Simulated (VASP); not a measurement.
The system is Si4Se3.

```xyz
14
Lattice="3.8400 0.0000 0.0000 0.0000 3.8400 0.0000 0.0000 0.0000 21.5000" Properties=species:S:1:pos:R:3 pbc="T T T"
Si    1.9200    1.9200   17.3505
Si    1.9200    0.0000   15.9896
Si    0.0000    1.9200    3.9904
Si    1.9200    0.0000    1.2707
Si    1.9200    1.9200    2.6295
Si    0.0000    1.9200    8.6301
Si    1.9200    0.0000   11.3498
Si    0.0000    0.0000    9.9910
Se    0.0000    1.9200   18.6190
Se    0.0000    0.0000   14.7210
Se    0.0000    0.0000    5.2611
Se    0.0000    0.0000    0.0000
Se    1.9200    1.9200    7.3594
Se    1.9200    1.9200   12.6205
```

- Program: VASP 6.6.1
- Task: relaxation of cell and atoms
- Functional: PBE
- Potentials or basis: VASP PAW PBE potentials, release 64 (Si, Se)
- Cutoff: 600 eV
- k mesh: 4 × 4 × 1
- Occupations: gaussian, width 0.2 eV
- Spin: no spin polarisation

At the start: pressure 3.7 GPa; volume 22.65 Å³/atom.

Problem. Where does the relaxation end?

Solution. Over 20 steps the energy falls by 87.4 meV/atom and the volume is 26.59 Å³/atom (+17.4 %); space group Pmm2 (No. 25, to 0.1 Å) before and after.

Step by step:
| step | energy change (eV) | largest force (eV/Å) | pressure (GPa) | volume (Å³) |
| --- | --- | --- | --- | --- |
| 1 | 0.0000 | 1.4195 | 3.66 | 317.03 |
| 2 | -0.4777 | 0.7645 | -2.26 | 341.25 |
| 3 | -0.5315 | 0.3964 | -1.04 | 335.30 |
| 4 | -0.7047 | 0.6306 | -0.29 | 332.24 |
| 5 | -0.7513 | 0.8269 | 0.38 | 329.76 |
| 6 | -0.8797 | 0.4110 | 0.71 | 330.80 |
| 7 | -0.9020 | 0.5470 | 0.95 | 331.35 |
| 8 | -0.9853 | 0.4042 | -0.05 | 340.44 |
| 9 | -0.9967 | 0.5404 | -0.50 | 345.23 |
| 10 | -1.0741 | 0.3247 | -0.38 | 348.64 |
| 11 | -1.1537 | 0.2636 | -0.02 | 355.49 |
| 12 | -1.1587 | 0.2985 | 0.12 | 357.65 |
| 13 | -1.1946 | 0.1691 | 0.29 | 363.05 |
| 14 | -1.1962 | 0.2808 | 0.35 | 364.53 |
| 15 | -1.2106 | 0.3066 | -0.33 | 373.05 |
| 16 | -1.2121 | 0.2190 | -0.17 | 370.96 |
| 17 | -1.2206 | 0.1183 | -0.03 | 371.46 |
| 18 | -1.2216 | 0.1426 | 0.04 | 371.69 |
| 19 | -1.2237 | 0.1059 | 0.13 | 372.34 |
| 20 | -1.2238 | 0.0753 | 0.11 | 372.24 |

Final structure:
```
Si Se
1.0
     3.70079    0.00000    0.00000
     0.00000    3.84656    0.00000
     0.00000    0.00000   26.14926
Si Se
8 6
Direct
  0.50000 0.50000 0.80307
  0.50000 0.00000 0.75215
  0.00000 0.50000 0.17409
  0.50000 0.00000 0.06888
  0.50000 0.50000 0.12049
  0.00000 0.50000 0.41236
  0.50000 0.00000 0.51735
  0.00000 0.00000 0.46387
  0.00000 0.50000 0.85782
  0.00000 0.00000 0.69738
  0.00000 0.00000 0.22754
  0.00000 0.00000 0.01355
  0.50000 0.50000 0.35711
  0.50000 0.50000 0.57074
```

Caveat: the volume moved by over 15 % at a fixed basis, so the end points are rough; this functional lacks dispersion, which binds layers or chains, so the pressure and a relaxed spacing across them are unreliable; the relaxation stopped at a loose force limit of 0.08 eV/Å, so its end isn't a converged minimum.

The PBE cell relaxation behind this (14 atoms in its input) took 24 min on one MPI rank of Intel Xeon 6975P-C (Granite Rapids). Command: `mpirun -np 1 vasp_std > vasp.out`. The host was shared with other jobs, which can slow a run.
